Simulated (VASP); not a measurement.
ZrSi7: single point with PBE

ZrSi7:

```
Zr Si
1.0
     0.00000    3.95423    3.95423
     3.95423    0.00000    3.95423
     3.95423    3.95423    0.00000
Zr Si
1 7
Direct
  0.25000 0.25000 0.25000
  0.75000 0.25000 0.25000
  0.25000 0.75000 0.75000
  0.25000 0.75000 0.25000
  0.75000 0.25000 0.75000
  0.25000 0.25000 0.75000
  0.75000 0.75000 0.25000
  0.75000 0.75000 0.75000
```

The cell was generated, and may not be a known phase.

```json
{
  "Program": "VASP 6.6.1",
  "Task": "single point",
  "Functional": "PBE",
  "Potentials or basis": "VASP PAW PBE potentials, release 64 (Zr_sv, Si)",
  "Cutoff": "500 eV",
  "k mesh": "4 × 4 × 4",
  "Occupations": "gaussian, width 0.2 eV",
  "Spin": "no spin polarisation"
}
```

The pressure is -0.7 GPa. The band gap on the k mesh is zero (bands 20 and 21 overlap by 2.27 eV).

Levels at points of the mesh, in eV from the Fermi level:
```csv
k point,band 18,band 19,band 20,band 21,band 22,band 23
"(0.00, 0.00, 0.00)",-3.85,0.94,1.51,1.51,1.51,2.75
"(0.50, 0.00, 0.00)",-1.33,-0.22,-0.22,0.27,1.19,1.39
"(0.50, 0.50, 0.00)",-1.47,-1.47,-1.20,-0.76,-0.47,0.85
```

Run time: 27 s on 1 thread of Intel Xeon 8481C, with other jobs on the host, peak memory 0.25 GiB.
